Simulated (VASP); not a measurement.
Input of a VASP 6.6.1 run:

The input POSCAR:

```
Sn
1.0
    0.0000000000      3.2846956115      3.2846956115
    3.2846956115      0.0000000000      3.2846956115
    3.2846956115      3.2846956115      0.0000000000
Sn
2
Direct
    0.0000000000      0.0000000000      0.0000000000
    0.2500000000      0.2500000000      0.2500000000
```

Contents of INCAR.step1:

```
SYSTEM = Sn
PREC = Accurate ; ENCUT = 550
ISMEAR = -1 ; SIGMA = 0.15
LREAL = .False. ; LASPH = .True.
NELM = 120 ; NBANDS = 21
GGA = PE ; ALGO = Normal
EDIFF = 1E-5 ; LWAVE = .True.
LCHARG = .False. ; GGA_COMPAT = .False.
```

INCAR.step2

```
SYSTEM = Sn
PREC = Accurate ; ENCUT = 550
EDIFF = 1E-6 ; ISMEAR = -1
SIGMA = 0.15 ; LREAL = .False.
LASPH = .True. ; NELM = 120
ALGO = Normal ; ISIF = 2
LWAVE = .False. ; LCHARG = .True.
METAGGA = R2SCAN ; LMIXTAU = .True.
LELF = .True. ; LVHAR = .True.
NBANDS = 21 ; ISTART = 1
GGA_COMPAT = .False.
```

KPOINTS

```
Automatic mesh
0
Gamma
  12 12 12
  0 0 0
```

Potentials or basis: VASP PAW PBE potentials, release 64 (Sn_d).

Launch:

```console
$ cat potpaw_PBE.64/Sn_d/POTCAR > POTCAR
$ cp INCAR.step1 INCAR
$ mpirun -np 1 vasp_std > vasp.out
$ cp INCAR.step2 INCAR
$ mpirun -np 1 vasp_std > vasp.out
```

(1) Predict the pressure.

(2) What does it give for the band gap on the k mesh?

## Answers

(1) 0.0 GPa.

(2) zero (filled and empty bands touch).

Caveat: the PAW data sets were made with another functional, which shifts forces and pressure a little; spin-orbit coupling is left out, which moves the levels of the heavy elements.

The r2SCAN single point behind this (2 atoms in its input) needed 10 min (wall time) on one MPI rank of Intel Xeon 8481C. The host was shared with other jobs.
